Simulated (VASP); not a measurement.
# LuSnAs (P1) in VASP: single point with r2SCAN

Aim: the single point of LuSnAs with r2SCAN.

Program: VASP 6.6.1. These are calculated values, not measurements. Logs are shortened: lines on timing, memory, paths and dates and some standing lists are left out, and cuts for length are marked.

## Step 1: The cell of the first run

The typed cell holds 3 atoms: a = 4.698 Å, b = 4.699 Å, c = 4.769 Å, α = 59.96°, β = 60.35°, γ = 60.04°.

## Step 2: Single point, r2SCAN

Contents of POSCAR:

```
LuSnAs
1.0
    0.0029843800      3.3261507700      3.3172993200
    3.3370139600      0.0122144200      3.3080702900
    3.3822811100      3.3621899000     -0.0330537400
Sn Lu As
1 1 1
Direct
    0.0204990000      0.0206960000      0.8944390000
    0.5045450000      0.5296310000      0.5016220000
    0.1899790000      0.2533420000      0.2920630000
```

Contents of INCAR.step1:

```
SYSTEM = LuSnAs
PREC = Accurate
ENCUT = 520
ISMEAR = -5
SIGMA = 0.1181
LREAL = .False.
LASPH = .True.
NELM = 100
NBANDS = 29
GGA = PE
ALGO = Normal
EDIFF = 1E-4
LWAVE = .True.
LCHARG = .False.
```

Contents of INCAR.step2:

```
SYSTEM = LuSnAs
PREC = Accurate
ENCUT = 520
EDIFF = 1E-6
ISMEAR = -1
SIGMA = 0.1181
LREAL = .False.
LASPH = .True.
NELM = 100
ALGO = Normal
ISIF = 2
LWAVE = .False.
LCHARG = .False.
METAGGA = R2SCAN
LMIXTAU = .True.
LORBIT = 10
NBANDS = 29
ISTART = 1
```

Contents of KPOINTS:

```
Automatic mesh
0
Gamma
  5 5 5
  0.5 0 0.5
```

Potentials or basis: VASP PAW PBE potentials, release 64 (Sn_d, Lu, As).

Started as:

```bash
> cat potpaw_PBE.64/Sn_d/POTCAR potpaw_PBE.64/Lu/POTCAR potpaw_PBE.64/As/POTCAR > POTCAR
> cp INCAR.step1 INCAR
> mpirun -np 1 vasp_std > vasp.out
> cp INCAR.step2 INCAR
> mpirun -np 1 vasp_std > vasp.out
```

OUTCAR:

```text
SYSTEM = LuSnAs
   PREC = Accurate
   ENCUT = 520
   EDIFF = 1E-6
   ISMEAR = -1
   LREAL = .False.
   LASPH = .True.
   NELM = 100
   ISIF = 2
   METAGGA = R2SCAN
   LORBIT = 10
   ISTART = 1

 ion  position               nearest neighbor table
   1  0.020  0.021  0.894-   3 2.35   2 2.98   3 3.00   2 3.05   3 3.14   3 3.24   2 3.34   2 3.40
                             2 3.67   2 3.77
   2  0.505  0.530  0.502-   3 2.64   3 2.79   1 2.98   1 3.05   3 3.09   3 3.10   1 3.34   1 3.40
                             1 3.67   1 3.77
   3  0.190  0.253  0.292-   1 2.35   2 2.64   2 2.79   1 3.00   2 3.09   2 3.10   1 3.14   1 3.24

  LATTYP: Found a triclinic cell.
 ALAT       =     8.1360797392
 B/A-ratio  =     0.5773829507
 C/A-ratio  =     0.8255348195
 COS(alpha) =     0.0012765510
 COS(beta)  =     0.4083196356
 COS(gamma) =     0.8658275398

  Lattice vectors:

 A1 = (  -3.3399983400,  -3.3383651900,  -6.6253696100)
 A2 = (  -0.0029843800,  -3.3261507700,  -3.3172993200)
 A3 = (  -6.7163106900,  -0.0482535500,   0.0422827700)

Analysis of symmetry for initial positions (statically):
=====================================================================
 Subroutine PRICEL returns:
 Original cell was already a primitive cell.

 Routine SETGRP: Setting up the symmetry group for a
 triclinic supercell.

 Subroutine GETGRP returns: Found  1 space group operations
 (whereof  1 operations were pure point group operations)
 out of a pool of  2 trial point group operations.

The static configuration has the point symmetry C_1 .

Analysis of symmetry for dynamics (positions and initial velocities):
=====================================================================
 Subroutine PRICEL returns:
 Original cell was already a primitive cell.

 Routine SETGRP: Setting up the symmetry group for a
 triclinic supercell.

 Subroutine GETGRP returns: Found  1 space group operations
 (whereof  1 operations were pure point group operations)
 out of a pool of  2 trial point group operations.

The dynamic configuration has the point symmetry C_1 .

 Subroutine INISYM returns: Found  1 space group operations
 (whereof  1 operations are pure point group operations),
 and found     1 'primitive' translations

----------------------------------------------------------------------------------------

[... 99 lines left out ...]
   NFREE  =      0    steps in history (QN), initial steepest desc. (CG)
   ISIF   =      2    stress and relaxation
   ISYM   =      2    0-nonsym 1-usesym 2-fastsym
   POTIM  = 0.5000    time-step for ionic-motion
   TEBEG  =    0.0;   TEEND  =   0.0 temperature during run
   PSTRESS=    0.0 pullay stress
   NELECT =      44.0000    total number of electrons
   NUPDOWN=      -1.0000    fix difference up-down
   EMIN   =  10.00;   EMAX   =-10.00  energy-range for DOS
   EFERMI =   0.00;   METHOD = LEGACY
   ISMEAR =    -1;   SIGMA  =   0.12  broadening in eV -4-tet -1-fermi 0-gaus
   EFERMI_NEDOS =   21; number of points for ismear=-14 and -15
   IALGO  =     38    algorithm
   IMIX   =      4    mixing-type and parameters
     AMIX     =   0.40;   BMIX     =  1.00
     AMIX_MAG =   1.60;   BMIX_MAG =  1.00
  volume/ion in A,a.u.               =      24.88       167.88
  Fermi-wavevector in a.u.,A,eV,Ry     =   1.372730  2.594084 25.638666  1.884389
  Thomas-Fermi vector in A             =   2.498311
   LORBIT       =     10    0 simple, 1 ext, 2 COOP (PROOUT), +10 PAW based schemes
   METAGGA = R2SCAN    functional components
   LHFCALC =     F    Hartree Fock is set to
   AEXX    =    0.0000 exact exchange contribution
   IVDW    =     0    specifies the selected vdW correction
   LEPSILON=     F    determine dielectric tensor
   LRPA    =     F    only Hartree local field effects (RPA)
 non-spin polarized calculation
  energy-cutoff  :      520.00
  volume of cell :       74.63
 maximum number of plane-waves:      2025
   NGX = 17   NGY = 17   NGZ = 17

 number of electron      44.0000000 magnetization

 Free energy of the ion-electron system (eV)
  ---------------------------------------------------
  ext. energy  EPLUGINS =         0.00000000
  ---------------------------------------------------
  free energy    TOTEN  =       -77.67907599 eV

  energy without entropy =      -77.62489004  energy(sigma->0) =      -77.65198302

 E-fermi :   5.5103     XC(G=0): -11.1088

 val. band max:        5.4519003397   @ k =  -0.1000   0.0000   0.3000
 cond. band min:       5.5847745695   @ k =   0.3000   0.2000   0.1000
 fundamental gap:      0.1328742298
 Fermi energy:         5.5102734235

 k-point     1 :       0.1000    0.0000    0.1000
  band No.  band energies     occupation
      1     -53.0225      2.00000
      2     -23.0907      2.00000
      3     -23.0811      2.00000
      4     -23.0523      2.00000
      5     -16.6475      2.00000
      6     -16.5197      2.00000
[... 757 lines left out ...]
     28      10.3673      0.00000
     29      11.0727      0.00000

 [... further k-points ...]

------------------------ aborting loop because EDIFF is reached ----------------------------------------

  FORCE on cell =-STRESS in cart. coord.  units (eV):
  Direction    XX          YY          ZZ          XY          YZ          ZX
  --------------------------------------------------------------------------------------
  -------------------------------------------------------------------------------------
  Total        6.5034109      5.5321008      3.8308058     -0.7710487     -1.7051624     -3.0007010
  in kB      139.6144477    118.7624802     82.2392822    -16.5527811    -36.6062224    -64.4186908
  external PRESSURE =     113.5387367 kB  Pullay stress =       0.0000000 kB

 VOLUME and BASIS-vectors are now :
 -----------------------------------------------------------------------------
  energy-cutoff  :      520.00
  volume of cell :       74.63
      direct lattice vectors                 reciprocal lattice vectors
     0.002984380  3.326150770  3.317299320    -0.149036046  0.151399130  0.149781011
     3.337013960  0.012214420  3.308070290     0.150919540 -0.150340768  0.150606145
     3.382281110  3.362189900 -0.033053740     0.146890265  0.148195077 -0.148722650

 POSITION                                       TOTAL-FORCE (eV/Angst)
 -----------------------------------------------------------------------------------
      3.09437      3.07571      0.10690         2.389647      2.441259     -1.489133
      3.46552      3.37121      3.40920        -0.343487     -0.927485     -1.075575
      1.83381      1.61696      1.45864        -2.046160     -1.513773      2.564709
 -----------------------------------------------------------------------------------
    total drift:                                0.008789     -0.011294      0.005736

  FREE ENERGIE OF THE ION-ELECTRON SYSTEM (eV)
  ---------------------------------------------------
  free  energy   TOTEN  =       -77.6790759887 eV

  energy  without entropy=      -77.6248900423  energy(sigma->0) =      -77.65198302

 total charge

# of ion       s       p       d       f       tot
--------------------------------------------------
    1        1.231   1.257  10.014   0.000  12.501
    2        2.229   6.050   0.877  13.997  23.152
    3        1.254   1.637   0.065   0.000   2.956
--------------------------------------------------
tot          4.714   8.944  10.956  13.997  38.610
```

OUTCAR.step1:

```text
SYSTEM = LuSnAs
   PREC = Accurate
   ENCUT = 520
   ISMEAR = -5
   LREAL = .False.
   LASPH = .True.
[... 1001 lines left out ...]
      3.09437      3.07571      0.10690         2.594115      2.550894     -1.675614
      3.46552      3.37121      3.40920        -0.361288     -0.924780     -1.047947
      1.83381      1.61696      1.45864        -2.232827     -1.626115      2.723561
 -----------------------------------------------------------------------------------
    total drift:                               -0.001271      0.001305      0.005241

  FREE ENERGIE OF THE ION-ELECTRON SYSTEM (eV)
  ---------------------------------------------------
  free  energy   TOTEN  =       -12.9714075536 eV

  energy  without entropy=      -12.9714075536  energy(sigma->0) =      -12.97140755
```

OSZICAR.step1:

```text
N       E                     dE             d eps       ncg     rms          rms(c)
DAV:   1     0.296624930421E+03    0.29662E+03   -0.18185E+04  4922   0.419E+03
DAV:   2     0.254412455772E+02   -0.27118E+03   -0.26367E+03  3895   0.613E+02
DAV:   3    -0.101560894091E+02   -0.35597E+02   -0.35030E+02  4471   0.144E+02
DAV:   4    -0.134079387517E+02   -0.32518E+01   -0.32140E+01  6824   0.349E+01
DAV:   5    -0.134904031377E+02   -0.82464E-01   -0.82410E-01  4512   0.475E+00    0.662E+00
DAV:   6    -0.130224915950E+02    0.46791E+00   -0.90899E-01  6827   0.219E+01    0.334E+00
DAV:   7    -0.129744530182E+02    0.48039E-01   -0.44592E-01  5028   0.440E+00    0.110E+00
DAV:   8    -0.129711752124E+02    0.32778E-02   -0.57002E-02  5585   0.269E+00    0.273E-01
DAV:   9    -0.129712667745E+02   -0.91562E-04   -0.47685E-03  5223   0.845E-01    0.104E-01
DAV:  10    -0.129713868919E+02   -0.12012E-03   -0.61423E-04  4749   0.187E-01    0.498E-02
DAV:  11    -0.129714075536E+02   -0.20662E-04   -0.45698E-05  2492   0.782E-02
   1 F= -.12971408E+02 E0= -.12971408E+02  d E =0.000000E+00
```

Wall time 5 min (1 thread of Intel Xeon Platinum 8488C (Sapphire Rapids), shared host); peak memory 0.33 GiB.

Results:

```yaml
Free_energy: -77.6791 eV
Pressure: 11.4 GPa
Largest_force: 3.727 eV/Å
Band_gap_on_the_k_mesh: zero (bands 22 and 23 overlap by 0.18 eV)
Valence_electrons_inside_the_program's_atomic_spheres: Sn 12.50; Lu 23.15; As 2.96
```

Forces on the atoms (eV/Å):
```
Sn   2.390  2.441 -1.489
Lu  -0.343 -0.927 -1.076
As  -2.046 -1.514  2.565
```

Stress tensor (GPa, compression positive):
```
13.96 -1.66 -6.44
-1.66 11.88 -3.66
-6.44 -3.66  8.22
```

Levels at points of the mesh, in eV from the Fermi level:
```
           k point  band 19  band 20  band 21  band 22  band 23  band 24  band 25  band 26
(0.50, 0.00, 0.50)    -3.99    -3.83    -2.60    -1.14     1.92     2.11     2.63     3.53
```

Caveat: the cell stands under pressure; the PAW data sets were made with another functional, which shifts forces and pressure a little; spin-orbit coupling is left out, which moves the levels of the heavy elements; tetrahedron occupations give inexact forces and stress in metals.
